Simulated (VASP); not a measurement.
Wanted: the native input for a VASP 6.6.1 run.

- Task: single point
- Functional: PBE
- Potentials or basis: VASP PAW PBE potentials, release 64 (Ga_d, P)
- Cutoff: 520 eV
- k mesh: 4 × 4 × 4
- Occupations: gaussian, width 0.01 eV
- Spin: no spin polarisation
- Dipole correction: no
- Further INCAR settings: ALGO = Normal; EDIFF = 1e-06; NBANDS = 16

The structure of GaP lies in POSCAR:

```
GaP
1.0
   -0.0272539929      2.6981453017      2.6981453017
    2.6981453017     -0.0272539929      2.6981453017
    2.6981453017      2.6981453017     -0.0272539929
Ga P
1 1
Direct
   -0.0007174785     -0.0007174785     -0.0007174785
    0.2507174785      0.2507174785      0.2507174785
```

This cell differs from its parent crystal: strain along [111] -1.5%.

The input as run:

INCAR

```
SYSTEM = GaP
PREC = Accurate
ENCUT = 520
EDIFF = 1E-6
ISMEAR = 0
SIGMA = 0.01
LREAL = .FALSE.
LASPH = .TRUE.
NELM = 100
ALGO = Normal
ISIF = 2
LWAVE = .FALSE.
LCHARG = .FALSE.
GGA = PE
NBANDS = 16
```

KPOINTS

```
Automatic mesh
0
G
  4 4 4
  0 0 0
```

Potentials or basis: VASP PAW PBE potentials, release 64 (Ga_d, P).

Command:

```bash
$ cat potpaw_PBE.64/Ga_d/POTCAR potpaw_PBE.64/P/POTCAR > POTCAR
$ mpirun -np 1 vasp_std > vasp.out
```

It gave:

The pressure is 4.2 GPa and the largest force is 0.004 eV/Å. The band gap on the k mesh is 1.47 eV, indirect (least direct gap 1.85 eV).

Caveat: the k points lie up to 0.50 Å⁻¹ apart; the cell differs from its parent crystal (strain along [111] -1.5%).

It took 4.4 s on 1 thread of Intel(R) Xeon(R) 6975P-C (Granite Rapids) (shared host), peak memory 0.15 GiB.
